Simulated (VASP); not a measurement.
# MoS2 (C2/m) in VASP: single point with PBE

Aim: the single point of MoS2 with PBE.

All numbers are computed with VASP 6.6.1; they aren't measurements. Logs are shortened: lines on timing, memory, paths and dates and some standing lists are left out, and cuts for length are marked.

### 1 The cell of the first run

It takes space group C2/m (No. 12, monoclinic). The conventional cell has a = 6.296 Å, b = 3.860 Å, c = 4.439 Å, α = 90.00°, β = 90.04°, γ = 90.00°. Mo (site symmetry 2/m) has 6 S at 2.35 to 2.60 Å within 3.1 Å. S (site symmetry m) has 3 Mo at 2.35 to 2.60 Å and 3 S at 2.80 to 3.02 Å within 3.1 Å.

### 2 Single point, PBE, non-collinear spin, twin_end start, spin-orbit coupling

INCAR

```
ALGO = Normal
EDIFF = 1E-7
ENCUT = 520
GGA = PE
GGA_COMPAT = False
ISIF = 2
ISMEAR = 0
LASPH = True
LCHARG = False
LMAXMIX = 4
LORBIT = 11
LORBMOM = True
LREAL = False
LSORBIT = True
LWAVE = False
MAGMOM = 0.2 0 -1.29 0 0 0 0 0 0
NBANDS = 39
NELM = 150
PREC = Accurate
SIGMA = 0.05
```

KPOINTS

```
k-points
0
Gamma
  6 6 4
```

POSCAR

```
MoS2
1.0
    3.1479925200     -1.9297820300      0.0000000000
    3.1479925200      1.9297820300      0.0000000000
   -0.0030992400      0.0000000000      4.4393295900
Mo S
1 2
Direct
    0.0000000000      0.0000000000      0.0000000000
    0.6879000000      0.6879000000      0.2889000000
    0.3121000000      0.3121000000      0.7111000000
```

Potentials or basis: VASP PAW PBE potentials, release 64 (Mo_sv, S).

The run is started by

```console
$ cat potpaw_PBE.64/Mo_sv/POTCAR potpaw_PBE.64/S/POTCAR > POTCAR
$ mpirun -np 1 vasp_ncl > vasp.out
```

OUTCAR:

```text
EDIFF = 1E-7
   ENCUT = 520
   GGA = PE
   ISIF = 2
   ISMEAR = 0
   LASPH = True
   LORBIT = 11
   LREAL = False
   LSORBIT = True
   NELM = 150
   PREC = Accurate

 ion  position               nearest neighbor table
   1  0.000  0.000  0.000-   2 2.35   3 2.35   2 2.60   2 2.60   3 2.60   3 2.60
   2  0.688  0.688  0.289-   1 2.35   1 2.60   1 2.60
   3  0.312  0.312  0.711-   1 2.35   1 2.60   1 2.60

  LATTYP: Found a base centered monoclinic cell.
 ALAT       =     6.2959850400
 B/A-ratio  =     0.6130198905
 C/A-ratio  =     0.7051050223
 COS(beta)  =    -0.0006981323

  Lattice vectors:

 A1 = (   3.1479925200,  -1.9297820300,   0.0000000000)
 A2 = (   3.1479925200,   1.9297820300,   0.0000000000)
 A3 = (  -0.0030992400,   0.0000000000,   4.4393295900)

Analysis of symmetry for initial positions (statically):
=====================================================================
 Subroutine PRICEL returns:
 Original cell was already a primitive cell.

 Routine SETGRP: Setting up the symmetry group for a
 base centered monoclinic supercell.

 Subroutine GETGRP returns: Found  4 space group operations
 (whereof  4 operations were pure point group operations)
 out of a pool of  4 trial point group operations.

The static configuration has the point symmetry C_2h.

Analysis of symmetry for dynamics (positions and initial velocities):
=====================================================================
 Subroutine PRICEL returns:
 Original cell was already a primitive cell.

 Routine SETGRP: Setting up the symmetry group for a
 base centered monoclinic supercell.

 Subroutine GETGRP returns: Found  4 space group operations
 (whereof  4 operations were pure point group operations)
 out of a pool of  4 trial point group operations.

The dynamic configuration has the point symmetry C_2h.

Analysis of structural, dynamic, and magnetic symmetry:
=====================================================================
 Subroutine PRICEL returns:
 Original cell was already a primitive cell.

 Routine SETGRP: Setting up the symmetry group for a
 base centered monoclinic supercell.

 Subroutine GETGRP returns: Found  2 space group operations
 (whereof  2 operations were pure point group operations)
 out of a pool of  4 trial point group operations.

The overall configuration has the point symmetry S_2 .

 Subroutine INISYM returns: Found  2 space group operations
 (whereof  2 operations are pure point group operations),
 and found     1 'primitive' translations

----------------------------------------------------------------------------------------

                                     Primitive cell

  volume of cell :      53.9373

  direct lattice vectors                    reciprocal lattice vectors
     3.147992520 -1.929782030  0.000000000     0.158831381 -0.259096619  0.000110885
     3.147992520  1.929782030  0.000000000     0.158831381  0.259096619  0.000110885
    -0.003099240  0.000000000  4.439329590     0.000000000  0.000000000  0.225259238

  length of vectors
     3.692413247  3.692413247  4.439330672     0.303905377  0.303905377  0.225259238

  position of ions in fractional coordinates (direct lattice)
     0.000000000  0.000000000  0.000000000
     0.687900000  0.687900000  0.288900000
     0.312100000  0.312100000  0.711100000

  ion indices of the primitive-cell ions
   primitive index   ion index
                 1           1
                 2           2
                 3           3

----------------------------------------------------------------------------------------

 KPOINTS: k-points

Automatic generation of k-mesh.
 Grid dimensions read from file:
 generate k-points for:    6    6    4

 Generating k-lattice:

  Cartesian coordinates                     Fractional coordinates (reciprocal lattice)
     0.026471897 -0.043182770  0.000018481     0.166666667  0.000000000  0.000000000
     0.026471897  0.043182770  0.000018481     0.000000000  0.166666667  0.000000000
     0.000000000  0.000000000  0.056314809     0.000000000  0.000000000  0.250000000

  Length of vectors
     0.050650896  0.050650896  0.056314809

  Shift w.r.t. Gamma in fractional coordinates (k-lattice)
     0.000000000  0.000000000  0.000000000

 Subroutine IBZKPT returns following result:
 ===========================================

 Found     76 irreducible k-points:

 Following reciprocal coordinates:
            Coordinates               Weight
  0.000000  0.000000  0.000000      1.000000
  0.166667 -0.000000  0.000000      2.000000
  0.000000 -0.166667  0.000000      2.000000
  0.333333  0.000000  0.000000      2.000000
[... 43 lines left out ...]
   IBRION =     -1    ionic relax: 0-MD 1-quasi-New 2-CG
   NFREE  =      0    steps in history (QN), initial steepest desc. (CG)
   ISIF   =      2    stress and relaxation
   ISYM   =      2    0-nonsym 1-usesym 2-fastsym
   POTIM  = 0.5000    time-step for ionic-motion
   TEBEG  =    0.0;   TEEND  =   0.0 temperature during run
   PSTRESS=    0.0 pullay stress
   NELECT =      26.0000    total number of electrons
   NUPDOWN=      -1.0000    fix difference up-down
   EMIN   =  10.00;   EMAX   =-10.00  energy-range for DOS
   EFERMI =   0.00;   METHOD = LEGACY
   ISMEAR =     0;   SIGMA  =   0.05  broadening in eV -4-tet -1-fermi 0-gaus
   EFERMI_NEDOS =   21; number of points for ismear=-14 and -15
   IALGO  =     38    algorithm
   IMIX   =      4    mixing-type and parameters
     AMIX     =   0.40;   BMIX     =  1.00
     AMIX_MAG =   1.60;   BMIX_MAG =  1.00
  volume/ion in A,a.u.               =      17.98       121.33
  Fermi-wavevector in a.u.,A,eV,Ry     =   1.283619  2.425688 22.418020  1.647678
  Thomas-Fermi vector in A             =   2.415861
   LORBIT       =     11    0 simple, 1 ext, 2 COOP (PROOUT), +10 PAW based schemes
   GGA     = PE    functional components
   LHFCALC =     F    Hartree Fock is set to
   AEXX    =    0.0000 exact exchange contribution
   IVDW    =     0    specifies the selected vdW correction
   LEPSILON=     F    determine dielectric tensor
   LRPA    =     F    only Hartree local field effects (RPA)
 Gauss-broadening in eV      SIGMA  =   0.05
  energy-cutoff  :      520.00
  volume of cell :       53.94
 maximum number of plane-waves:      2952
   NGX = 13   NGY = 13   NGZ = 17

 number of electron      26.0000001 magnetization       0.2314061     -0.0000609     -1.5555773

 number of electron      26.0000001 magnetization       0.2296504      0.0000715     -1.5558968

 Free energy of the ion-electron system (eV)
  ---------------------------------------------------
  ext. energy  EPLUGINS =         0.00000000
  ---------------------------------------------------
  free energy    TOTEN  =       -19.31275304 eV

  energy without entropy =      -19.31082421  energy(sigma->0) =      -19.31178862

 E-fermi :   7.5117     XC(G=0): -10.9821

 val. band max:        7.5070362362   @ k =  -0.1667   0.1667   0.2500
 cond. band min:       7.5127340051   @ k =   0.0000   0.0000   0.5000
 fundamental gap:      0.0056977689
 Fermi energy:         7.5117401511

 k-point     1 :       0.0000    0.0000    0.0000
  band No.  band energies     occupation
      1     -54.3627      1.00000
      2     -53.3650      1.00000
      3     -29.8433      1.00000
      4     -29.4925      1.00000
      5     -27.6850      1.00000
      6     -27.1974      1.00000
[... 973 lines left out ...]
     37      14.2593      0.00000
     38      14.6429      0.00000

 [... further k-points ...]

 [bands above 38 left out]

------------------------ aborting loop because EDIFF is reached ----------------------------------------

  FORCE on cell =-STRESS in cart. coord.  units (eV):
  Direction    XX          YY          ZZ          XY          YZ          ZX
  --------------------------------------------------------------------------------------
  -------------------------------------------------------------------------------------
  Total       -1.3241064     -3.4898285      4.6236739     -0.0000043     -0.0000009     -2.9386373
  in kB      -39.3318295   -103.6633720    137.3436065     -0.0001269     -0.0000262    -87.2905501
  external PRESSURE =      -1.8838650 kB  Pullay stress =       0.0000000 kB

 VOLUME and BASIS-vectors are now :
 -----------------------------------------------------------------------------
  energy-cutoff  :      520.00
  volume of cell :       53.94
      direct lattice vectors                 reciprocal lattice vectors
     3.147992520 -1.929782030  0.000000000     0.158831381 -0.259096619  0.000110885
     3.147992520  1.929782030  0.000000000     0.158831381  0.259096619  0.000110885
    -0.003099240  0.000000000  4.439329590     0.000000000  0.000000000  0.225259238

 POSITION                                       TOTAL-FORCE (eV/Angst)
 -----------------------------------------------------------------------------------
      0.00000      0.00000      0.00000        -0.000000      0.000000      0.000000
      4.33011      0.00000      1.28252        -1.145037     -0.000001     -0.985349
      1.96277      0.00000      3.15681         1.145037      0.000001      0.985349
 -----------------------------------------------------------------------------------
    total drift:                               -0.000000      0.000000      0.000000

  FREE ENERGIE OF THE ION-ELECTRON SYSTEM (eV)
  ---------------------------------------------------
  free  energy   TOTEN  =       -19.3127530379 eV

  energy  without entropy=      -19.3108242065  energy(sigma->0) =      -19.31178862

 orbital moment (x)

 # of ion     p       d       tot
 ----------------------------------------
  1         0.000  -0.020  -0.020
  2        -0.000   0.000  -0.000
  3        -0.000   0.000  -0.000
 ----------------------------------------
           -0.001  -0.020  -0.021

 orbital moment (y)

 # of ion     p       d       tot
 ----------------------------------------
  1        -0.000  -0.000  -0.000
  2        -0.000   0.000  -0.000
  3        -0.000   0.000  -0.000
 ----------------------------------------
           -0.000  -0.000  -0.000

 orbital moment (z)

 # of ion     p       d       tot
 ----------------------------------------
  1         0.000   0.065   0.065
  2         0.000   0.000   0.000
  3         0.000   0.000   0.000
 ----------------------------------------
            0.001   0.065   0.066

 Spin-Orbit-Coupling matrix elements

 Ion:    1  E_soc:     -0.2055958
 l=   1
     0.0000000    -0.0295556    -0.0295696
    -0.0295556     0.0000000    -0.0295857
    -0.0295696    -0.0295857     0.0000000
 l=   2
     0.0000000    -0.0008123     0.0000000    -0.0007296    -0.0038243
    -0.0008123     0.0000000    -0.0036282    -0.0005435    -0.0008536
     0.0000000    -0.0036282     0.0000000    -0.0030089     0.0000000
    -0.0007296    -0.0005435    -0.0030089     0.0000000    -0.0006866
    -0.0038243    -0.0008536     0.0000000    -0.0006866     0.0000000
 l=   3
     0.0000000     0.0000000     0.0000000     0.0000000     0.0000000     0.0000000     0.0000000
     0.0000000     0.0000000     0.0000000     0.0000000     0.0000000     0.0000000     0.0000000
     0.0000000     0.0000000     0.0000000     0.0000000     0.0000000     0.0000000     0.0000000
     0.0000000     0.0000000     0.0000000     0.0000000     0.0000000     0.0000000     0.0000000
[... 29 lines left out ...]
 l=   2
     0.0000000     0.0000000     0.0000000     0.0000000     0.0000000
     0.0000000     0.0000000     0.0000000     0.0000000     0.0000000
     0.0000000     0.0000000     0.0000000     0.0000000     0.0000000
     0.0000000     0.0000000     0.0000000     0.0000000     0.0000000
     0.0000000     0.0000000     0.0000000     0.0000000     0.0000000
 l=   3
     0.0000000     0.0000000     0.0000000     0.0000000     0.0000000     0.0000000     0.0000000
     0.0000000     0.0000000     0.0000000     0.0000000     0.0000000     0.0000000     0.0000000
     0.0000000     0.0000000     0.0000000     0.0000000     0.0000000     0.0000000     0.0000000
     0.0000000     0.0000000     0.0000000     0.0000000     0.0000000     0.0000000     0.0000000
     0.0000000     0.0000000     0.0000000     0.0000000     0.0000000     0.0000000     0.0000000
     0.0000000     0.0000000     0.0000000     0.0000000     0.0000000     0.0000000     0.0000000
     0.0000000     0.0000000     0.0000000     0.0000000     0.0000000     0.0000000     0.0000000

 total charge

# of ion       s       p       d       tot
------------------------------------------
    1        2.277   6.152   3.764  12.194
    2        1.364   2.316   0.000   3.680
    3        1.364   2.316   0.000   3.680
--------------------------------------------------
tot          5.005  10.785   3.764  19.554

 magnetization (x)

# of ion       s       p       d       tot
------------------------------------------
    1        0.005   0.002   0.213   0.219
    2       -0.000  -0.009   0.000  -0.009
    3       -0.000  -0.009   0.000  -0.009
--------------------------------------------------
tot          0.004  -0.015   0.213   0.201

 magnetization (y)

# of ion       s       p       d       tot
------------------------------------------
    1        0.000   0.000   0.000   0.000
    2        0.000  -0.000   0.000  -0.000
    3        0.000  -0.000   0.000  -0.000
--------------------------------------------------
tot          0.000  -0.000   0.000   0.000

 magnetization (z)

# of ion       s       p       d       tot
------------------------------------------
    1       -0.034  -0.012  -1.450  -1.495
    2        0.004   0.063   0.000   0.067
    3        0.004   0.063   0.000   0.067
--------------------------------------------------
tot         -0.026   0.114  -1.450  -1.362
```

It took 32 min on 1 thread of Intel Xeon 8259CL, shared host; peak memory 0.44 GiB.

What came out:

* Free energy: -19.3128 eV
* Pressure: -0.2 GPa
* Largest force: 1.511 eV/Å
* Net moment: 1.57 μB per cell
* Valence electrons inside the program's atomic spheres: Mo 12.19; S 3.68

Forces in eV/Å, atoms in the order of the input:
```
Mo   0.000  0.000  0.000
S   -1.145  0.000 -0.985
S    1.145  0.000  0.985
```

Stress tensor (GPa, compression positive):
```
 -3.93   0.00  -8.73
  0.00 -10.37   0.00
 -8.73   0.00  13.73
```

Moments on the atoms (μB; x, y, z):
```
Mo   0.22  0.00 -1.50
S   -0.01  0.00  0.07
S   -0.01  0.00  0.07
```

Caveat: the stress differs along the axes, from -10 to 14 GPa; forces of over 1 eV/Å act on the atoms, so gaps and moduli don't describe the material at rest.
